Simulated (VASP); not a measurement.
# AgI: single point with PBE

AgI, a sheet with vacuum:

```
CELL_PARAMETERS angstrom
4.53294 0.00000 0.00000
0.00000 4.53294 0.00000
0.00000 0.00000 31.14100
ATOMIC_POSITIONS crystal
Ag 0.50000 0.50000 0.28901
Ag 0.00000 0.00000 0.28901
I 0.00000 0.50000 0.34791
I 0.50000 0.00000 0.23010
```

The cell was built from a structure type or drawn by symmetry, and may not be a known phase.

* Program: VASP 6.6.1
* Task: single point
* Functional: PBE
* Potentials or basis: VASP PAW PBE potentials, release 64 (Ag, I)
* Cutoff: 520 eV
* k mesh: 6 × 6 × 1
* Occupations: gaussian, width 0.02 eV
* Spin: no spin polarisation
* Dipole correction: yes
* Further INCAR settings: ALGO = Fast; EDIFF = 1e-06; NBANDS = 26

- Largest force: 0.006 eV/Å
- Band gap on the k mesh: 2.18 eV

Forces on the atoms (eV/Å):
```
Ag   0.000  0.000  0.000
Ag   0.000  0.000  0.000
I    0.000  0.000 -0.006
I    0.000  0.000  0.006
```

Levels at points of the mesh, in eV from the valence-band top:
```
           k point  band 14  band 15  band 16  band 17  band 18  band 19  band 20  band 21  band 22  band 23
(0.00, 0.00, 0.00)    -1.21    -1.21    -0.66     0.00     0.00     2.18     4.09     4.17     5.46     5.51
(0.50, 0.00, 0.00)    -2.76    -0.74    -0.74    -0.32    -0.32     3.22     3.22     5.89     5.89     6.58
(0.50, 0.50, 0.00)    -1.79    -1.65    -1.65    -1.42    -1.42     4.07     4.07     4.30     4.30     7.40
```

It took 3.4 min on 1 thread of Intel(R) Xeon(R) Platinum 8488C (Sapphire Rapids), on a shared host, peak memory 0.66 GiB.

Caveat: spin-orbit coupling is left out, which moves the levels of the heavy elements.
